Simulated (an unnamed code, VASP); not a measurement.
Two plane-wave programs on Lu3F2

```
CELL_PARAMETERS angstrom
4.30282 0.00000 0.00000
-2.15141 3.72635 0.00000
0.00000 0.00000 5.33698
ATOMIC_POSITIONS crystal
Lu 0.66667 0.33333 0.24227
Lu 0.66667 0.33333 0.75773
Lu 0.00000 0.00000 0.50000
F 0.00000 0.00000 0.00000
F 0.33333 0.66667 0.50000
```

Change from the starting cell: species swapped into the Co3Ge2 type (P-6m2, No. 187).

Alike in both runs: task relaxation of cell and atoms; functional PBE; k mesh 6 × 6 × 4; occupations gaussian, width 0.1 eV; no spin polarisation.

|  | VASP | unnamed code |
| --- | --- | --- |
| version | VASP 6.6.1 | unnamed code |
| potentials or method | VASP PAW PBE potentials, release 64 (Lu, F), cutoff 600 eV | scalar-relativistic, plane waves, PAW |
| valence electrons in the cell | 89 | 89 |

```csv
,VASP,unnamed code,unnamed code less VASP
"gap on the k mesh at the Fermi level, each at its own relaxed structure (eV)",none,none,-
relaxed volume (Å³/atom),19.89,22.28,+2.383
relaxed cell length with the largest relative difference (Å),8.078,9.381,+1.3031
```

A gap of «none» marks a metal or a gap that the smearing closes. One of these differences is far larger than is usual between the two programs; its cause wasn't traced.

Spin-orbit coupling is off throughout. Noted on VASP's run: the volume moved by over 15 %.

Cost of the runs:

- unnamed code: 13 min of wall time on 1 thread of an Intel Xeon at 2.5 GHz (Skylake/Cascade Lake), started by `dft run input.yaml --threads 1 --pin off --max-ram 2560MiB --backend cpu --events-out ev --progress --plain --runs-dir out`.

Each run was timed once on a host shared with other jobs, which can slow it. The unnamed code's time covers its whole relaxation, of 24 steps. The unnamed code was a development build.
